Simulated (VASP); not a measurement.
Here is a VASP 6.6.1 calculation.

File INCAR:

```
SYSTEM = Li
PREC = Accurate ; ENCUT = 750
EDIFF = 1E-7 ; ISMEAR = -1
SIGMA = 0.1 ; LREAL = .FALSE.
LASPH = .TRUE. ; NELM = 120
ALGO = Normal ; ISIF = 3
LWAVE = .FALSE. ; LCHARG = .FALSE.
GGA = RE ; IBRION = 2
NSW = 80 ; EDIFFG = -0.01
GGA_COMPAT = .FALSE. ; NELMIN = 4
```

The input KPOINTS:

```
Automatic mesh
0
G
  11 11 11
  0 0 0
```

File POSCAR:

```
Li
1.0
    2.8577117226      0.0000000000      0.0000000000
    0.0000000000      2.8577117226      0.0000000000
    0.0000000000      0.0000000000      2.8577117226
Li
1
Direct
    0.0000000000      0.0000000000      0.0000000000
```

Potentials or basis: VASP PAW PBE potentials, release 64 (Li_sv).

The run is started by

```console
$ cat potpaw_PBE.64/Li_sv/POTCAR > POTCAR
$ mpirun -np 1 vasp_std > vasp.out
```

(1) Predict the band gap on the k mesh.

(2) Estimate the relaxed volume.

(3) Predict the space group after relaxing (to 0.1 Å).

## Answers

(1) zero (an odd number of electrons rules out a gap without spin polarisation).

(2) 21.22 Å³/atom.

(3) Pm-3m (No. 221).

Caveat: the PAW data sets were made with another functional, which shifts forces and pressure a little.

The revPBE cell relaxation behind this took 17 s (wall time) on one MPI rank of Intel Xeon Platinum 8375C (Ice Lake). The host was shared with other jobs, which can slow a run.
